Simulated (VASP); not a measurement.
# Re (P1) in VASP: single point with r2SCAN

Aim: the single point of Re with r2SCAN.

All numbers are computed with VASP 6.6.1; they aren't measurements. Logs are shortened: lines on timing, memory, paths and dates and some standing lists are left out, and cuts for length are marked.

## (1) The cell of the first run

The typed cell holds 8 atoms: a = 5.329 Å, b = 5.612 Å, c = 5.454 Å, α = 75.44°, β = 117.96°, γ = 75.46°.

## (2) Single point, r2SCAN

File POSCAR:

```
Re
1.0
    1.3491540000      2.3609250000     -4.5832360000
   -2.8546800000      4.8322390000      0.0107840000
    1.4512230000      2.4399630000      4.6572280000
Re
8
Direct
    0.0555570000      0.1504550000      0.2851270000
    0.0794470000      0.6572790000      0.3342190000
    0.5486870000      0.1634540000      0.7643200000
    0.5513630000      0.6484750000      0.8003160000
    0.4602070000      0.3177050000      0.2108020000
    0.4495950000      0.8730090000      0.2044420000
    0.9526640000      0.3444890000      0.6985370000
    0.9743840000      0.8177960000      0.7070960000
```

File INCAR.step1:

```
PREC = Accurate ; ENCUT = 520
ISMEAR = -1 ; SIGMA = 0.1
LREAL = False ; LASPH = True
NELM = 100 ; NBANDS = 38
GGA = PE ; ALGO = Normal
EDIFF = 1E-4 ; LWAVE = True
LCHARG = False
```

File INCAR.step2:

```
PREC = Accurate ; ENCUT = 520
EDIFF = 1E-7 ; ISMEAR = -1
SIGMA = 0.1 ; LREAL = False
LASPH = True ; NELM = 100
ALGO = Normal ; ISIF = 2
LWAVE = False ; LCHARG = False
METAGGA = R2SCAN ; LMIXTAU = True
NBANDS = 38 ; ISTART = 1
```

File KPOINTS:

```
Automatic mesh
0
Gamma
  4 4 4
  0 0.5 0
```

Potentials or basis: VASP PAW PBE potentials, release 64 (Re).

The run is started by

```console
$ cat potpaw_PBE.64/Re/POTCAR > POTCAR
$ cp INCAR.step1 INCAR
$ mpirun -np 1 vasp_std > vasp.out
$ cp INCAR.step2 INCAR
$ mpirun -np 1 vasp_std > vasp.out
```

OUTCAR:

```text
PREC = Accurate
   ENCUT = 520
   EDIFF = 1E-7
   ISMEAR = -1
   LREAL = False
   LASPH = True
   NELM = 100
   ISIF = 2
   METAGGA = R2SCAN
   ISTART = 1

 ion  position               nearest neighbor table
   1  0.056  0.150  0.285-   6 2.57   2 2.68   5 2.71   3 2.74   4 2.81   3 2.82   7 2.83   4 2.85
                             8 2.85   5 2.87   7 2.94   2 2.95
   2  0.079  0.657  0.334-   4 2.58   8 2.65   1 2.68   3 2.68   7 2.75   6 2.82   5 2.86   6 2.92
                             1 2.95   4 2.98   3 3.00   8 3.04
   3  0.549  0.163  0.764-   2 2.68   5 2.69   7 2.73   1 2.74   4 2.78   8 2.79   1 2.82   4 2.84
                             6 2.89   7 2.89   5 2.97   2 3.00
   4  0.551  0.648  0.800-   2 2.58   8 2.73   7 2.75   3 2.78   1 2.81   5 2.84   3 2.84   1 2.85
                             8 2.85   6 2.90   2 2.98   6 2.99
   5  0.460  0.318  0.211-   6 2.52   3 2.69   1 2.71   7 2.76   7 2.80   8 2.82   8 2.84   4 2.84
                             2 2.86   1 2.87   3 2.97   6 3.09
   6  0.450  0.873  0.204-   5 2.52   1 2.57   8 2.72   7 2.75   2 2.82   8 2.87   3 2.89   4 2.90
                             7 2.91   2 2.92   4 2.99   5 3.09
   7  0.953  0.344  0.699-   8 2.70   3 2.73   4 2.75   2 2.75   6 2.75   5 2.76   5 2.80   1 2.83
                             3 2.89   6 2.91   8 2.92   1 2.94
   8  0.974  0.818  0.707-   2 2.65   7 2.70   6 2.72   4 2.73   3 2.79   5 2.82   5 2.84   1 2.85
                             4 2.85   6 2.87   7 2.92   2 3.04

  LATTYP: Found a triclinic cell.
 ALAT       =     5.4542864136
 B/A-ratio  =     1.2283182352
 C/A-ratio  =     1.0190933646
 COS(alpha) =     0.0116034179
 COS(beta)  =     0.5317948171
 COS(gamma) =     0.5835719027

  Lattice vectors:

 A1 = (  -1.4512230000,  -2.4399630000,  -4.6572280000)
 A2 = (   4.2038340000,  -2.4713140000,  -4.5940200000)
 A3 = (  -2.8003770000,  -4.8008880000,  -0.0739920000)

Analysis of symmetry for initial positions (statically):
=====================================================================
 Subroutine PRICEL returns:
 Original cell was already a primitive cell.

 Routine SETGRP: Setting up the symmetry group for a
 triclinic supercell.

 Subroutine GETGRP returns: Found  1 space group operations
 (whereof  1 operations were pure point group operations)
 out of a pool of  2 trial point group operations.

The static configuration has the point symmetry C_1 .

Analysis of symmetry for dynamics (positions and initial velocities):
=====================================================================
 Subroutine PRICEL returns:
 Original cell was already a primitive cell.

 Routine SETGRP: Setting up the symmetry group for a
 triclinic supercell.

 Subroutine GETGRP returns: Found  1 space group operations
 (whereof  1 operations were pure point group operations)
 out of a pool of  2 trial point group operations.

The dynamic configuration has the point symmetry C_1 .

 Subroutine INISYM returns: Found  1 space group operations
 (whereof  1 operations are pure point group operations),
 and found     1 'primitive' translations

----------------------------------------------------------------------------------------

                                     Primitive cell

  volume of cell :     125.8165

  direct lattice vectors                    reciprocal lattice vectors
     1.349154000  2.360925000 -4.583236000     0.178661154  0.105793299 -0.111098042
    -2.854680000  4.832239000  0.010784000    -0.176274870  0.102805374  0.001067768
     1.451223000  2.439963000  4.657228000     0.176230836  0.103874451  0.105384564

  length of vectors
     5.329187143  5.612472534  5.454286414     0.235488439  0.204065958  0.230115439

  position of ions in fractional coordinates (direct lattice)
     0.055557000  0.150455000  0.285127000
     0.079447000  0.657279000  0.334219000
     0.548687000  0.163454000  0.764320000
     0.551363000  0.648475000  0.800316000
     0.460207000  0.317705000  0.210802000
     0.449595000  0.873009000  0.204442000
     0.952664000  0.344489000  0.698537000
     0.974384000  0.817796000  0.707096000

  ion indices of the primitive-cell ions
   primitive index   ion index
                 1           1
                 2           2
                 3           3
                 4           4
                 5           5
                 6           6
                 7           7
                 8           8

----------------------------------------------------------------------------------------

 KPOINTS: Automatic mesh

Automatic generation of k-mesh.
 Grid dimensions read from file:
 generate k-points for:    4    4    4

 Generating k-lattice:

  Cartesian coordinates                     Fractional coordinates (reciprocal lattice)
     0.044665289  0.026448325 -0.027774510     0.250000000  0.000000000 -0.000000000
    -0.044068718  0.025701344  0.000266942    -0.000000000  0.250000000 -0.000000000
     0.044057709  0.025968613  0.026346141    -0.000000000  0.000000000  0.250000000

  Length of vectors
     0.058872110  0.051016489  0.057528860

  Shift w.r.t. Gamma in fractional coordinates (k-lattice)
     0.000000000  0.500000000  0.000000000

 Subroutine IBZKPT returns following result:
 ===========================================

 Found     32 irreducible k-points:

 Following reciprocal coordinates:
            Coordinates               Weight
 -0.000000  0.125000 -0.000000      2.000000
  0.250000  0.125000  0.000000      2.000000
  0.500000  0.125000  0.000000      2.000000
 -0.250000  0.125000  0.000000      2.000000
 -0.000000  0.375000  0.000000      2.000000
  0.250000  0.375000  0.000000      2.000000
[... 16 lines left out ...]
  0.500000 -0.125000  0.250000      2.000000
 -0.250000 -0.125000  0.250000      2.000000
 [... further k-points ...]
   k-points           NKPTS =     32   k-points in BZ     NKDIM =     32   number of bands    NBANDS=     38
   number of dos      NEDOS =    301   number of ions     NIONS =      8
   total plane-waves  NPLWV =  70560
   dimension x,y,z NGX =    40 NGY =   42 NGZ =   42
   dimension x,y,z NGXF=    80 NGYF=   84 NGZF=   84
   ions per type =               8
   NGX,Y,Z   is equivalent  to a cutoff of  12.48, 12.44, 12.80 a.u.
   NGXF,Y,Z  is equivalent  to a cutoff of  24.96, 24.88, 25.60 a.u.
 SYSTEM =  unknown system
   PREC   = accura    normal or accurate (medium, high low for compatibility)
   ISTART =      1    job   : 0-new  1-cont  2-samecut
   ICHARG =      0    charge: 1-file 2-atom 10-const
   ISPIN  =      1    spin polarized calculation?
   LNONCOLLINEAR =      F non collinear calculations
   LSORBIT =      F    spin-orbit coupling
   LASPH  =      T    aspherical Exc in radial PAW
   ENCUT  =  520.0 eV  38.22 Ry    6.18 a.u.   9.91 10.44 10.14*2*pi/ulx,y,z
   NELM   =    100;   NELMIN=  2; NELMDL=  0     # of ELM steps
   EDIFF  = 0.1E-06   stopping-criterion for ELM
   LREAL  =      F    real-space projection
   EDIFFG = 0.1E-05   stopping-criterion for IOM
   NSW    =      0    number of steps for IOM
   IBRION =     -1    ionic relax: 0-MD 1-quasi-New 2-CG
   NFREE  =      0    steps in history (QN), initial steepest desc. (CG)
   ISIF   =      2    stress and relaxation
   ISYM   =      2    0-nonsym 1-usesym 2-fastsym
   POTIM  = 0.5000    time-step for ionic-motion
   TEBEG  =    0.0;   TEEND  =   0.0 temperature during run
   PSTRESS=    0.0 pullay stress
   NELECT =      56.0000    total number of electrons
   NUPDOWN=      -1.0000    fix difference up-down
   EMIN   =  10.00;   EMAX   =-10.00  energy-range for DOS
   EFERMI =   0.00;   METHOD = LEGACY
   ISMEAR =    -1;   SIGMA  =   0.10  broadening in eV -4-tet -1-fermi 0-gaus
   EFERMI_NEDOS =   21; number of points for ismear=-14 and -15
   IALGO  =     38    algorithm
   IMIX   =      4    mixing-type and parameters
     AMIX     =   0.40;   BMIX     =  1.00
     AMIX_MAG =   1.60;   BMIX_MAG =  1.00
  volume/ion in A,a.u.               =      15.73       106.13
  Fermi-wavevector in a.u.,A,eV,Ry     =   1.249947  2.362057 21.257301  1.562368
  Thomas-Fermi vector in A             =   2.383964
   LORBIT       =      0    0 simple, 1 ext, 2 COOP (PROOUT), +10 PAW based schemes
   METAGGA = R2SCAN    functional components
   LHFCALC =     F    Hartree Fock is set to
   AEXX    =    0.0000 exact exchange contribution
   IVDW    =     0    specifies the selected vdW correction
   LEPSILON=     F    determine dielectric tensor
   LRPA    =     F    only Hartree local field effects (RPA)
 non-spin polarized calculation
  energy-cutoff  :      520.00
  volume of cell :      125.82
 maximum number of plane-waves:      3407
   NGX = 19   NGY = 21   NGZ = 21

 number of electron      56.0000000 magnetization

 Free energy of the ion-electron system (eV)
  ---------------------------------------------------
  ext. energy  EPLUGINS =         0.00000000
  ---------------------------------------------------
  free energy    TOTEN  =      -418.23185641 eV

  energy without entropy =     -418.01543533  energy(sigma->0) =     -418.12364587

 E-fermi :   7.0249     XC(G=0): -14.5435

 val. band max:        7.0167139917   @ k =   0.0000  -0.3750   0.2500
 cond. band min:       7.0365838903   @ k =  -0.2500   0.1250   0.2500
 fundamental gap:      0.0198698986
 Fermi energy:         7.0248929618

 k-point     1 :      -0.0000    0.1250   -0.0000
  band No.  band energies     occupation
      1      -2.8131      2.00000
      2       0.5322      2.00000
      3       0.8485      2.00000
      4       0.9711      2.00000
      5       0.9893      2.00000
      6       1.0783      2.00000
[... 30 lines left out ...]
     37      10.5080      0.00000
     38      10.6569      0.00000

 k-point     2 :       0.2500    0.1250    0.0000
  band No.  band energies     occupation
      1      -2.3095      2.00000
      2       0.7238      2.00000
      3       0.7566      2.00000
      4       0.8381      2.00000
      5       1.2681      2.00000
      6       1.4209      2.00000
[... 894 lines left out ...]
 k-point    24 :      -0.2500   -0.1250    0.2500
  band No.  band energies     occupation
      1      -2.1507      2.00000
      2       0.4385      2.00000
      3       0.6029      2.00000
      4       0.6790      2.00000
      5       0.7155      2.00000
      6       1.3167      2.00000
[... 30 lines left out ...]
     37      10.4414      0.00000
     38      10.5432      0.00000

 [... further k-points ...]

------------------------ aborting loop because EDIFF is reached ----------------------------------------

  FORCE on cell =-STRESS in cart. coord.  units (eV):
  Direction    XX          YY          ZZ          XY          YZ          ZX
  --------------------------------------------------------------------------------------
  -------------------------------------------------------------------------------------
  Total      -13.7198614     -8.7483831    -17.1448652     -0.1059069     -1.4702172     -2.9728784
  in kB     -174.7119488   -111.4039723   -218.3267549     -1.3486431    -18.7220926    -37.8573349
  external PRESSURE =    -168.1475587 kB  Pullay stress =       0.0000000 kB

 VOLUME and BASIS-vectors are now :
 -----------------------------------------------------------------------------
  energy-cutoff  :      520.00
  volume of cell :      125.82
      direct lattice vectors                 reciprocal lattice vectors
     1.349154000  2.360925000 -4.583236000     0.178661154  0.105793299 -0.111098042
    -2.854680000  4.832239000  0.010784000    -0.176274870  0.102805374  0.001067768
     1.451223000  2.439963000  4.657228000     0.176230836  0.103874451  0.105384564

 POSITION                                       TOTAL-FORCE (eV/Angst)
 -----------------------------------------------------------------------------------
      0.05924      1.55390      1.07489        -0.920423      0.525545      1.160815
     -1.28411      4.17918      1.19950        -1.022934     -1.999458     -0.609761
      1.38285      3.95017      1.04661         0.675636      0.075730      0.670268
      0.05412      6.38805      1.20722         0.025752      1.310302     -0.580285
      0.01986      3.13609     -1.12406        -0.593012      1.457241     -0.659824
     -1.58890      5.77888     -1.09905         1.546303     -1.907937     -0.381345
      1.31562      5.61823     -1.10932         0.350198     -0.511005     -0.240628
      0.00620      7.97752     -1.16391        -0.061521      1.049581      0.640760
 -----------------------------------------------------------------------------------
    total drift:                               -0.000004      0.000087     -0.000036

  FREE ENERGIE OF THE ION-ELECTRON SYSTEM (eV)
  ---------------------------------------------------
  free  energy   TOTEN  =      -418.2318564078 eV

  energy  without entropy=     -418.0154353341  energy(sigma->0) =     -418.12364587
```

Run time: 14 min. Hardware: 1 thread of Intel Xeon 8481C, shared host; peak memory 0.33 GiB.

What came out:

```yaml
Free_energy: -418.2319 eV
Pressure: -16.8 GPa
Largest_force: 2.485 eV/Å
Band_gap_on_the_k_mesh: zero (bands 28 and 29 overlap by 0.66 eV)
```

Forces in eV/Å, atoms in the order of the input:
```
Re  -0.920  0.526  1.161
Re  -1.023 -1.999 -0.610
Re   0.676  0.076  0.670
Re   0.026  1.310 -0.580
Re  -0.593  1.457 -0.660
Re   1.546 -1.908 -0.381
Re   0.350 -0.511 -0.241
Re  -0.062  1.050  0.641
```

Caveat: the k points lie up to 0.36 Å⁻¹ apart, too coarse for converged energies and pressures of a metal; the PAW data sets were made with another functional, which shifts forces and pressure a little; spin-orbit coupling is left out, which moves the levels of the heavy elements.
